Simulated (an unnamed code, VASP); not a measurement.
GaAs in VASP and in the unnamed code

```
CELL_PARAMETERS angstrom
-2.50860 2.68697 1.55412
2.50860 -2.68697 1.55412
2.50860 2.68697 -1.55412
ATOMIC_POSITIONS crystal
Ga 0.62227 0.12227 0.50000
As 0.93221 0.93221 0.00000
```

Alike in both runs: task single point; functional r2SCAN; k mesh 16 × 16 × 16; occupations gaussian, width 0.1 eV; no spin polarisation.

|  | VASP | unnamed code |
| --- | --- | --- |
| version | VASP 6.6.1 | unnamed code |
| potentials or method | VASP PAW PBE potentials, release 64 (Ga_d, As), cutoff 520 eV | scalar-relativistic, plane waves, PAW |
| valence electrons in the cell | 18 | 28 |

VASP gave:

```
gap on the k mesh at the Fermi level (eV)                     : none
pressure (GPa)                                                : -6.2
traceless stress, the component that is largest in VASP (GPa) : -1.59
rms of the force components (eV/Å)                            : 0.016
```

Task: Estimate the unnamed code's values.

Result: gap on the k mesh at the Fermi level (eV): none; pressure (GPa): -6.2; traceless stress, the component that is largest in VASP (GPa): -1.60; rms of the force components (eV/Å): 0.013.

VASP's potentials were made for PBE, not for r2SCAN. Atom by atom the forces differ by 0.002 eV/Å (rms over components). A gap of «none» marks a metal or a gap that the smearing closes. The functional is the same, so the differences come from potentials, cutoffs and numerics. VASP's potentials hold 18 valence electrons a cell and the unnamed code's 28, so a difference there can come from the potentials and not from the codes.

Run times:

- unnamed code: 184 s of wall time on 1 thread (processor not recorded), started by `dft run input.yaml --threads 1 --pin off --max-ram 2560MiB --backend cpu --events-out ev --progress --plain --runs-dir out`.

Each run was timed once on a shared host, so it is rough. A run may also have computed things that aren't shown. The unnamed code was a development build. These times show the scale of the cost.
